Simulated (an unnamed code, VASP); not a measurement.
In in VASP and in the unnamed code

```
In
1.0
     3.40094    0.00000    0.00000
    -1.70047    2.94530    0.00000
     0.00000    0.00000   11.04628
In
4
Direct
  0.00000 0.00000 0.00000
  0.00000 0.00000 0.50000
  0.33333 0.66667 0.25000
  0.66667 0.33333 0.75000
```

Alike in both runs: task single point; functional RPBE; k mesh 12 × 12 × 4; occupations fermi-dirac, width 0.1 eV; no spin polarisation.

|  | VASP | unnamed code |
| --- | --- | --- |
| version | VASP 6.6.1 | unnamed code |
| potentials or method | VASP PAW PBE potentials, release 64 (In_d) | plane waves (420 eV) with PAW, scalar-relativistic |
| plane-wave cutoff (eV) | 520 | 420 |
| valence electrons in the cell | 52 | 52 |

```csv
,VASP,unnamed code,unnamed code less VASP
pressure (GPa),1.4,1.4,+0.03
"traceless stress, the component that is largest in VASP (GPa)",0.05,0.05,-0.001
```

VASP's potentials were made for PBE, not for RPBE. The functional is the same, so the differences come from potentials, cutoffs and numerics.

Time and hardware:

|  | VASP | unnamed code |
| --- | --- | --- |
| wall time | not given | 5.7 s |
| run on | 1 core | 2 threads |
| processor | Intel Xeon 6975P-C (Granite Rapids) | Arm Neoverse V1 |
| launch command | `mpirun -np 1 vasp_std > vasp.out` | not recorded |

Each time is that of a single run on a shared host, so it is rough. A run may also have computed things that aren't shown. The unnamed code was a development build. These times show the scale of the cost.
